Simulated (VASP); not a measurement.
**BaTiO3: single point with LDA**

The system is BaTiO3.

```
Ba O Ti
1.0
     3.93512    0.00000    0.00000
     0.00000    3.93512    0.00000
     0.00000    0.00000    3.93512
Ba O Ti
1 3 1
Direct
  0.00000 0.00000 0.00000
  0.50000 0.50000 0.00000
  0.00000 0.50000 0.50000
  0.50000 0.00000 0.50000
  0.50000 0.50000 0.50000
```

```json
{"Program": "VASP 6.6.1", "Task": "single point", "Functional": "LDA", "Potentials or basis": "VASP PAW LDA potentials, release 64 (Ba_sv, O, Ti_sv)", "Cutoff": "600 eV", "k mesh": "8 × 8 × 8", "Occupations": "gaussian, width 0.02 eV", "Spin": "no spin polarisation"}
```

| Quantity | Value |
| --- | --- |
| Pressure | 2.3 GPa |
| Band gap on the k mesh | 1.75 eV (least direct gap 1.84 eV) |

Levels at points of the mesh, in eV from the valence-band top:
```
           k point  band 17  band 18  band 19  band 20  band 21  band 22  band 23  band 24
(0.00, 0.00, 0.00)    -1.20    -0.09    -0.09    -0.09     1.75     1.75     1.75     4.29
(0.50, 0.00, 0.00)    -1.92    -1.92    -0.72    -0.72     1.94     3.72     3.72     4.32
(0.50, 0.50, 0.00)    -1.71    -0.83    -0.83    -0.10     3.73     3.73     4.16     5.23
(0.50, 0.50, 0.50)    -2.38     0.00     0.00     0.00     4.47     4.47     4.47     6.89
```

It took 56 s on 1 thread of AMD EPYC 7R43 64-Core Processor (Zen 3) (shared host), peak memory 0.17 GiB.

Caveat: spin-orbit coupling is left out, which moves the levels of the heavy elements. A k mesh can miss the band edges.
